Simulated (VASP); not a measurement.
# H3C2N in VASP: further runs

Runs on H3C2N. Level: PBE+D3(BJ). Tasks: single point.

Program: VASP 6.6.1. These are calculated values, not measurements. Logs are shortened: lines on timing, memory, paths and dates and some standing lists are left out, and cuts for length are marked.

## (1) The cell of the first run

The cell holds a disordered packing, 36 atoms: a = 8.052 Å, b = 8.052 Å, c = 8.052 Å, α = 90.00°, β = 90.00°, γ = 90.00°.

## (2) Single point, PBE+D3(BJ)

File INCAR:

```
PREC     = Accurate       # precision mode
ENCUT    = 520            # plane-wave cutoff, eV
EDIFF    = 1E-6           # SCF threshold, eV
ISMEAR   = -1             # smearing method
SIGMA    = 0.05           # smearing width, eV
LREAL    = Auto         
LASPH    = T              # aspherical terms in the spheres
NELM     = 120            # most SCF steps
ALGO     = Normal         # electronic algorithm
ISIF     = 2              # what is computed and relaxed
LWAVE    = F              # write WAVECAR
LCHARG   = T              # write CHGCAR
GGA      = PE             # functional
IVDW     = 12             # dispersion correction
LELF     = T              # ELF
LVHAR    = T            
NBANDS   = 72             # bands
GGA_COMPAT= F
```

File KPOINTS:

```
Automatic mesh
0
Gamma
  1 1 1
```

File POSCAR:

```
H3C2N
1.0
    8.0517480000      0.0000000000      0.0000000000
    0.0000000000      8.0517480000      0.0000000000
    0.0000000000      0.0000000000      8.0517480000
C N H
12 6 18
Direct
    0.6588631438      0.3310585478      0.3525569851
    0.7524701469      0.3587543972      0.4979788240
   -0.0610302260      0.0697488297      0.8329992444
    0.0286397438      0.1921818716      0.9334246427
    0.1406278488      0.5847674319      0.7581831920
    0.2671097009      0.5039278427      0.6566400240
    0.3772596957      0.7443725263      0.2478592226
    0.2150092129      0.8091038120      0.2002670724
    0.5011085792      0.2077933885      0.8554539958
    0.4397057633      0.1009470242      0.7314560764
    0.6946441940      0.7229610266      0.6029249798
    0.6276773689      0.6858634920      0.7645668990
    0.8101967424      0.3745273697      0.6309064814
    0.1043872709      0.2673705138      1.0327943696
    0.3671749290      0.4469091680      0.5703606223
    0.0902164350      0.8633653214      0.1477194766
    0.3902009849      0.0275964921      0.6148230173
    0.5692180133      0.6712828072      0.9007981869
    0.6873414319      0.4332102793      0.2810445632
    0.7151987370      0.2296768354      0.2901730158
    0.5299594573      0.3395660172      0.3698451566
   -0.0225541087      0.0875089484      0.7089268069
   -0.0383891796     -0.0426615438      0.8958303216
   -0.1976341038      0.0974446791      0.8397058626
    0.1783215272      0.5626604310      0.8846650442
    0.1631943772      0.7143293605      0.7352068147
    0.0157853922      0.5492471945      0.7192723866
    0.3929457305      0.6754061354      0.3580216370
    0.4309374809      0.6633714816      0.1523147520
    0.4518397744      0.8531811974      0.2623157108
    0.6117056818      0.2755426524      0.8105693323
    0.4098488924      0.3098333430      0.8809515648
    0.5459187247      0.1503027666      0.9743474336
    0.6447295668      0.8416433301      0.5711803201
    0.8306395083      0.7323502921      0.6121900487
    0.6369051789      0.6413762577      0.5131432330
```

Potentials or basis: VASP PAW PBE potentials, release 64 (C, N, H).

The run is started by

```sh
$ cat potpaw_PBE.64/C/POTCAR potpaw_PBE.64/N/POTCAR potpaw_PBE.64/H/POTCAR > POTCAR
$ mpirun -np 1 vasp_gam > vasp.out
```

OUTCAR:

```text
PREC = Accurate
   ENCUT = 520
   EDIFF = 1E-6
   ISMEAR = -1
   LREAL = Auto
   LASPH = T
   NELM = 120
   ISIF = 2
   GGA = PE
   IVDW = 12
 IVDW          = 12

 ion  position               nearest neighbor table
   1  0.659  0.331  0.353-  19 1.03  21 1.05  20 1.06   2 1.41
   2  0.752  0.359  0.498-  13 1.17   1 1.41
   3  0.939  0.070  0.833-  23 1.05  22 1.06  24 1.12   4 1.47
   4  0.029  0.192  0.933-  14 1.17   3 1.47
   5  0.141  0.585  0.758-  26 1.07  25 1.08  27 1.09   6 1.46
   6  0.267  0.504  0.657-  15 1.16   5 1.46
   7  0.377  0.744  0.248-  28 1.05  30 1.07  29 1.10   8 1.46
   8  0.215  0.809  0.200-  16 1.17   7 1.46
   9  0.501  0.208  0.855-  31 1.11  32 1.12  33 1.12  10 1.41
  10  0.440  0.101  0.731-  17 1.18   9 1.41
  11  0.695  0.723  0.603-  34 1.07  36 1.08  35 1.10  12 1.44
  12  0.628  0.686  0.765-  18 1.20  11 1.44
  13  0.810  0.375  0.631-   2 1.17
  14  0.104  0.267  0.033-   4 1.17
  15  0.367  0.447  0.570-   6 1.16
  16  0.090  0.863  0.148-   8 1.17
  17  0.390  0.028  0.615-  10 1.18
  18  0.569  0.671  0.901-  12 1.20
[... 16 lines left out ...]
  35  0.831  0.732  0.612-  11 1.10
  36  0.637  0.641  0.513-  11 1.08

  LATTYP: Found a simple cubic cell.
 ALAT       =     8.0517480000

  Lattice vectors:

 A1 = (   8.0517480000,   0.0000000000,   0.0000000000)
 A2 = (   0.0000000000,   8.0517480000,   0.0000000000)
 A3 = (   0.0000000000,   0.0000000000,   8.0517480000)

Analysis of symmetry for initial positions (statically):
=====================================================================
 Subroutine PRICEL returns:
 Original cell was already a primitive cell.

 Routine SETGRP: Setting up the symmetry group for a
 simple cubic supercell.

 Subroutine GETGRP returns: Found  1 space group operations
 (whereof  1 operations were pure point group operations)
 out of a pool of 48 trial point group operations.

The static configuration has the point symmetry C_1 .

Analysis of symmetry for dynamics (positions and initial velocities):
=====================================================================
 Subroutine PRICEL returns:
 Original cell was already a primitive cell.

 Routine SETGRP: Setting up the symmetry group for a
 simple cubic supercell.

 Subroutine GETGRP returns: Found  1 space group operations
 (whereof  1 operations were pure point group operations)
 out of a pool of 48 trial point group operations.

The dynamic configuration has the point symmetry C_1 .

 Subroutine INISYM returns: Found  1 space group operations
 (whereof  1 operations are pure point group operations),
 and found     1 'primitive' translations

----------------------------------------------------------------------------------------

                                     Primitive cell

  volume of cell :     522.0000

  direct lattice vectors                    reciprocal lattice vectors
     8.051748000  0.000000000  0.000000000     0.124196634  0.000000000  0.000000000
     0.000000000  8.051748000  0.000000000     0.000000000  0.124196634  0.000000000
     0.000000000  0.000000000  8.051748000     0.000000000  0.000000000  0.124196634

  length of vectors
     8.051748000  8.051748000  8.051748000     0.124196634  0.124196634  0.124196634

  position of ions in fractional coordinates (direct lattice)
     0.658863144  0.331058548  0.352556985
     0.752470147  0.358754397  0.497978824
     0.938969774  0.069748830  0.832999244
     0.028639744  0.192181872  0.933424643
     0.140627849  0.584767432  0.758183192
     0.267109701  0.503927843  0.656640024
[... 28 lines left out ...]
     0.830639508  0.732350292  0.612190049
     0.636905179  0.641376258  0.513143233

  ion indices of the primitive-cell ions
   primitive index   ion index
                 1           1
                 2           2
                 3           3
                 4           4
                 5           5
                 6           6
[... 28 lines left out ...]
                35          35
                36          36

----------------------------------------------------------------------------------------

 KPOINTS: Automatic mesh

Automatic generation of k-mesh.
 Grid dimensions read from file:
 generate k-points for:    1    1    1

 Generating k-lattice:

  Cartesian coordinates                     Fractional coordinates (reciprocal lattice)
     0.124196634  0.000000000  0.000000000     1.000000000  0.000000000  0.000000000
     0.000000000  0.124196634  0.000000000     0.000000000  1.000000000  0.000000000
     0.000000000  0.000000000  0.124196634     0.000000000  0.000000000  1.000000000

  Length of vectors
     0.124196634  0.124196634  0.124196634

  Shift w.r.t. Gamma in fractional coordinates (k-lattice)
     0.000000000  0.000000000  0.000000000

 Subroutine IBZKPT returns following result:
 ===========================================

 Found      1 irreducible k-points:

 Following reciprocal coordinates:
            Coordinates               Weight
  0.000000  0.000000  0.000000      1.000000
   k-points           NKPTS =      1   k-points in BZ     NKDIM =      1   number of bands    NBANDS=     72
   number of dos      NEDOS =    301   number of ions     NIONS =     36
   total plane-waves  NPLWV = 216000
   dimension x,y,z NGX =    60 NGY =   60 NGZ =   60
   dimension x,y,z NGXF=   120 NGYF=  120 NGZF=  120
   ions per type =              12   6  18
   NGX,Y,Z   is equivalent  to a cutoff of  12.39, 12.39, 12.39 a.u.
   NGXF,Y,Z  is equivalent  to a cutoff of  24.78, 24.78, 24.78 a.u.
 SYSTEM =  unknown system
   PREC   = accura    normal or accurate (medium, high low for compatibility)
   ISTART =      0    job   : 0-new  1-cont  2-samecut
   ICHARG =      2    charge: 1-file 2-atom 10-const
   ISPIN  =      1    spin polarized calculation?
   LNONCOLLINEAR =      F non collinear calculations
   LSORBIT =      F    spin-orbit coupling
   LASPH  =      T    aspherical Exc in radial PAW
   ENCUT  =  520.0 eV  38.22 Ry    6.18 a.u.  14.97 14.97 14.97*2*pi/ulx,y,z
   NELM   =    120;   NELMIN=  2; NELMDL= -5     # of ELM steps
   EDIFF  = 0.1E-05   stopping-criterion for ELM
   LREAL  =      T    real-space projection
   EDIFFG = 0.1E-04   stopping-criterion for IOM
   NSW    =      0    number of steps for IOM
   IBRION =     -1    ionic relax: 0-MD 1-quasi-New 2-CG
   NFREE  =      0    steps in history (QN), initial steepest desc. (CG)
   ISIF   =      2    stress and relaxation
   ISYM   =      2    0-nonsym 1-usesym 2-fastsym
   POTIM  = 0.5000    time-step for ionic-motion
   TEBEG  =    0.0;   TEEND  =   0.0 temperature during run
   PSTRESS=    0.0 pullay stress
   NELECT =      96.0000    total number of electrons
   NUPDOWN=      -1.0000    fix difference up-down
   EMIN   =  10.00;   EMAX   =-10.00  energy-range for DOS
   EFERMI =   0.00;   METHOD = LEGACY
   ISMEAR =    -1;   SIGMA  =   0.05  broadening in eV -4-tet -1-fermi 0-gaus
   EFERMI_NEDOS =   21; number of points for ismear=-14 and -15
   IALGO  =     38    algorithm
   IMIX   =      4    mixing-type and parameters
     AMIX     =   0.40;   BMIX     =  1.00
     AMIX_MAG =   1.60;   BMIX_MAG =  1.00
  volume/ion in A,a.u.               =      14.50        97.85
  Fermi-wavevector in a.u.,A,eV,Ry     =   0.930983  1.759303 11.792568  0.866729
  Thomas-Fermi vector in A             =   2.057429
   LORBIT       =      0    0 simple, 1 ext, 2 COOP (PROOUT), +10 PAW based schemes
   GGA     = PE    functional components
   LHFCALC =     F    Hartree Fock is set to
   AEXX    =    0.0000 exact exchange contribution
   IVDW    =    12    specifies the selected vdW correction
   LEPSILON=     F    determine dielectric tensor
   LRPA    =     F    only Hartree local field effects (RPA)
 non-spin polarized calculation
  energy-cutoff  :      520.00
  volume of cell :      522.00
 maximum number of plane-waves:      6999
 NGX is ok and might be reduce to    60

 number of electron      96.0000006 magnetization

 Free energy of the ion-electron system (eV)
  ---------------------------------------------------
  ext. energy  EPLUGINS =         0.00000000
  ---------------------------------------------------
  free energy    TOTEN  =      -219.79491990 eV

  energy without entropy =     -219.79491990  energy(sigma->0) =     -219.79491990

 E-fermi :  -3.2702     XC(G=0):  -6.1699

 val. band max:       -4.5487099372   @ k =   0.0000   0.0000   0.0000
 cond. band min:       1.6711841457   @ k =   0.0000   0.0000   0.0000
 fundamental gap:      6.2198940829
 Fermi energy:        -3.2701591225

 k-point     1 :       0.0000    0.0000    0.0000
  band No.  band energies     occupation
      1     -19.8829      2.00000
      2     -19.7272      2.00000
      3     -19.4404      2.00000
      4     -19.3086      2.00000
      5     -19.2768      2.00000
      6     -19.1923      2.00000
[... 52 lines left out ...]
     59       2.9107      0.00000
     60       3.0258      0.00000
 [bands above 60 left out]

------------------------ aborting loop because EDIFF is reached ----------------------------------------

 Edisp (eV)   -1.66122

 E8    (eV) :    -0.4017

  FORCE on cell =-STRESS in cart. coord.  units (eV):
  Direction    XX          YY          ZZ          XY          YZ          ZX
  --------------------------------------------------------------------------------------
  -------------------------------------------------------------------------------------
  Total      -1.31689     8.30738     2.61746     0.43219    -1.48403    -1.89587
  in kB      -4.04193    25.49788     8.03379     1.32651    -4.55495    -5.81902
  external pressure =        9.83 kB  Pullay stress =        0.00 kB

 VOLUME and BASIS-vectors are now :
 -----------------------------------------------------------------------------
  energy-cutoff  :      520.00
  volume of cell :      522.00
      direct lattice vectors                 reciprocal lattice vectors
     8.051748000  0.000000000  0.000000000     0.124196634  0.000000000  0.000000000
     0.000000000  8.051748000  0.000000000     0.000000000  0.124196634  0.000000000
     0.000000000  0.000000000  8.051748000     0.000000000  0.000000000  0.124196634

 POSITION                                       TOTAL-FORCE (eV/Angst)
 -----------------------------------------------------------------------------------
      5.30500      2.66560      2.83870         1.226150     -0.223130      0.229966
      6.05870      2.88860      4.00960         0.201680     -0.374604      2.782875
      7.56035      0.56160      6.70710        -1.240024      2.369320      1.157861
      0.23060      1.54740      7.51570         0.254550     -0.005107      1.004713
      1.13230      4.70840      6.10470         1.271664     -0.233053     -0.857789
      2.15070      4.05750      5.28710        -0.981019      0.277189      0.101129
[... 28 lines left out ...]
      6.68810      5.89670      4.92920        -0.165693     -0.402114     -0.531381
      5.12820      5.16420      4.13170         0.492282     -0.555239     -0.335373
 -----------------------------------------------------------------------------------
    total drift:                                0.001006      0.018525      0.007542

  FREE ENERGIE OF THE ION-ELECTRON SYSTEM (eV)
  ---------------------------------------------------
  free  energy   TOTEN  =      -221.4561357662 eV

  energy  without entropy=     -221.4561357661  energy(sigma->0) =     -221.45613577
```

It took 1.9 min on 1 thread of Intel Xeon (Emerald Rapids), shared host; peak memory 0.47 GiB.

What came out:

```
Free energy                : -221.4561 eV
Pressure                   : 1.0 GPa
Largest force              : 4.001 eV/Å
Band gap on the k mesh     : 6.22 eV
Dispersion energy per atom : -0.046 eV
```

Forces on the atoms (eV/Å):
```
C    1.226 -0.223  0.230
C    0.202 -0.375  2.783
C   -1.240  2.369  1.158
C    0.255 -0.005  1.005
C    1.272 -0.233 -0.858
C   -0.981  0.277  0.101
C   -0.306  0.336 -1.265
C   -0.708 -0.396 -0.238
C    0.765  1.532  1.751
C   -0.772 -1.201 -1.977
C   -0.099  0.195  0.683
C   -1.541 -0.190  3.687
N    0.041 -0.073 -1.049
N   -0.424 -0.098 -0.871
N    0.421 -0.179 -0.378
N    0.824 -0.434  0.499
N    0.439  0.359  1.197
N    1.464  0.116 -3.280
H    0.568  2.207 -2.055
H   -0.098 -1.340 -0.769
H   -1.656 -0.666  0.533
H    0.425 -0.459 -1.438
H    0.394 -1.719  0.221
H    0.781 -0.139 -0.066
H   -0.553 -0.256  0.815
H   -0.145  1.035 -0.058
H   -0.109 -0.329  0.365
H   -0.775 -0.647  1.552
H   -0.139  0.341 -0.430
H    0.935  0.770 -0.021
H   -0.110 -0.089 -0.297
H    0.297 -0.753  0.157
H   -0.737 -0.031 -0.614
H   -0.242  1.255 -0.207
H   -0.166 -0.402 -0.531
H    0.492 -0.555 -0.335
```

Stress tensor (GPa, compression positive):
```
-0.40  0.13 -0.58
 0.13  2.55 -0.46
-0.58 -0.46  0.80
```

Caveat: the k points lie up to 0.78 Å⁻¹ apart.

## (3) Single point, PBE+D3(BJ)

File INCAR:

```
SYSTEM = H3C2N
ALGO     = Normal         ! electronic algorithm
EDIFF    = 1E-6           ! SCF threshold, eV
ENCUT    = 520            ! plane-wave cutoff, eV
GGA      = PE             ! functional
GGA_COMPAT= .False.      
ISIF     = 2              ! what is computed and relaxed
ISMEAR   = -1             ! smearing method
IVDW     = 12             ! dispersion correction
LASPH    = .True.         ! aspherical terms in the spheres
LCHARG   = .False.        ! write CHGCAR
LREAL    = Auto         
LWAVE    = .False.        ! write WAVECAR
NBANDS   = 72             ! bands
NELM     = 120            ! most SCF steps
PREC     = Accurate       ! precision mode
SIGMA    = 0.05           ! smearing width, eV
```

File KPOINTS:

```
k-points
0
Gamma
  1 1 1
  0 0 0
```

File POSCAR:

```
H3C2N
1.0
    8.0517480000      0.0000000000      0.0000000000
    0.0000000000      8.0517480000      0.0000000000
    0.0000000000      0.0000000000      8.0517480000
C N H
12 6 18
Direct
    0.6769337540      0.3009408640      0.3119446858
    0.7479618090      0.3295060899      0.4802062856
   -0.0353587817      0.0430589730      0.8265410194
    0.0234607442      0.1640761733      0.9436832847
    0.1636290654      0.5909772636      0.7748255410
    0.2733940506      0.5028721714      0.6538828587
    0.3754588445      0.7603069545      0.2409663094
    0.2132456207      0.8034777045      0.1811656301
    0.4949856851      0.2027385855      0.8563978902
    0.4384762166      0.0971714465      0.7250102711
    0.6867577078      0.7272458105      0.6079301041
    0.6206354198      0.7016488842      0.7712486779
    0.8088305794      0.3592511837      0.6073463799
    0.0842053179      0.2629118547      1.0334153528
    0.3540349251      0.4231751913      0.5637657810
    0.0794734261      0.8264789211      0.1322445760
    0.4058249215      0.0009563141      0.6227716019
    0.5605366686      0.6702271358      0.8974200385
    0.6739281955      0.4223306542      0.2236905576
    0.7412427711      0.1961561639      0.2399727364
    0.5474339237      0.2727606478      0.3481355850
    0.0264414634      0.0605458591      0.7010403207
   -0.0227900824     -0.0884528428      0.8826654784
   -0.1666346239      0.0504486728      0.8011676471
    0.2181762271      0.5656908289      0.8968114750
    0.1609960967      0.7210359788      0.7434162122
    0.0396932442      0.5353247518      0.7687895846
    0.3886982057      0.7558979740      0.3820412661
    0.4020493438      0.6328936276      0.2125749589
    0.4811874391      0.8307388656      0.1805570666
    0.6102650008      0.2674201925      0.8288138178
    0.4013538427      0.2936381019      0.8824543441
    0.5228678294      0.1168317737      0.9622010028
    0.6671346396      0.8516163198      0.5568480285
    0.8227530221      0.7137580560      0.6072594423
    0.6307574455      0.6268576712      0.5316112725
```

Potentials or basis: VASP PAW PBE potentials, release 64 (C, N, H).

The run is started by

```sh
$ cat potpaw_PBE.64/C/POTCAR potpaw_PBE.64/N/POTCAR potpaw_PBE.64/H/POTCAR > POTCAR
$ mpirun -np 1 vasp_gam > vasp.out
```

Wall time 2.1 min (1 thread of Intel Xeon 8481C, shared host); peak memory 0.47 GiB.

Results (log left out):

```yaml
Free_energy: -221.9317 eV
Pressure: -0.9 GPa
Largest_force: 2.636 eV/Å
Band_gap_on_the_k_mesh: 6.18 eV
Dispersion_energy_per_atom: -0.046 eV
```

Forces in eV/Å, atoms in the order of the input:
```
C    0.055  1.009 -0.548
C    0.293  0.072 -2.191
C    0.415 -1.647 -0.543
C    0.877  1.244  0.891
C    1.009 -1.388 -0.892
C   -0.924  0.268  0.537
C    1.449  0.330  1.204
C    0.238 -0.166  0.290
C    0.509 -0.941  0.793
C    0.514 -0.021 -0.251
C    0.578 -0.256 -0.529
C    0.371  0.411 -0.872
N    0.149 -0.093  0.708
N   -0.767 -1.059 -0.926
N    0.065  0.324 -0.086
N   -0.372  0.136 -0.078
N   -0.420 -0.307 -0.426
N   -0.467 -0.251  1.328
H    0.284 -1.943  1.758
H   -0.613  1.014  0.930
H   -0.060 -0.229 -0.721
H   -0.179 -0.322  1.064
H    0.378  1.397 -0.649
H   -0.721  0.507  0.040
H   -0.166  0.341  0.162
H    0.050  0.637  0.108
H   -0.087 -0.027 -0.027
H   -0.398  0.781 -1.154
H   -0.045 -0.925 -0.630
H   -0.963 -0.229  0.559
H    0.240  0.143 -0.452
H   -0.527  0.432  0.610
H   -0.401  0.628 -0.114
H   -0.583 -0.026  0.092
H   -0.045 -0.387  0.091
H    0.265  0.542 -0.076
```

Stress tensor (GPa, compression positive):
```
-0.21 -0.50  0.30
-0.50 -1.02  0.81
 0.30  0.81 -1.40
```

Levels at points of the mesh, in eV from the valence-band top:
```csv
k point,band 44,band 45,band 46,band 47,band 48,band 49,band 50,band 51,band 52,band 53
"(0.00, 0.00, 0.00)",-0.32,-0.27,-0.25,-0.17,0.00,6.18,6.58,6.77,6.86,6.98
```

Caveat: the k points lie up to 0.78 Å⁻¹ apart.
